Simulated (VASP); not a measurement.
Wanted: the native input for a VASP 6.6.1 run.

```yaml
Task: single point
Functional: PBE
Potentials_or_basis: VASP PAW PBE potentials, release 64 (Zn, O)
Cutoff: 520 eV
k_mesh: 14 × 14 × 14
Occupations: gaussian, width 0.1 eV
Spin: no spin polarisation
Dipole_correction: no
Further_INCAR_settings: ALGO = Normal; EDIFF = 1e-06; NBANDS = 49
```

The structure of Zn5O3 lies in POSCAR:

```
Zn5O3
1.0
   -1.5411215293      1.5411215293      9.9615193677
    1.5411215293     -1.5411215293      9.9615193677
    1.5411215293      1.5411215293     -9.9615193677
Zn O
5 3
Direct
    0.2180969463      0.2180969463      0.0000000000
    0.7819030537      0.7819030537      0.0000000000
    0.0000000000      0.0000000000      0.0000000000
    0.3910399875      0.3910399875      0.0000000000
    0.6089600125      0.6089600125      0.0000000000
    0.1088554368      0.1088554368      0.0000000000
    0.8911445632      0.8911445632      0.0000000000
    0.5000000000      0.5000000000      0.0000000000
```

One way to write it, as run:

INCAR

```
PREC = Accurate ; ENCUT = 520
EDIFF = 1E-6 ; ISMEAR = 0
SIGMA = 0.1 ; LREAL = False
LASPH = True ; NELM = 80
ALGO = Normal ; ISIF = 2
LWAVE = False ; LCHARG = True
GGA = PE ; LELF = True
LVHAR = True ; NBANDS = 49
```

KPOINTS

```
Automatic mesh
0
Gamma
  14 14 14
```

Potentials or basis: VASP PAW PBE potentials, release 64 (Zn, O).

Launch:

```sh
$ cat potpaw_PBE.64/Zn/POTCAR potpaw_PBE.64/O/POTCAR > POTCAR
$ mpirun -np 1 vasp_std > vasp.out
```

Results of the run:

The pressure is 0.6 GPa. The largest force is 0.030 eV/Å. The band gap on the k mesh is zero (bands 39 and 40 overlap by 1.75 eV).

Run time: 2.4 h on 1 thread of Intel(R) Xeon(R) Platinum 8559C (Emerald Rapids), on a shared host, peak memory 1.5 GiB.
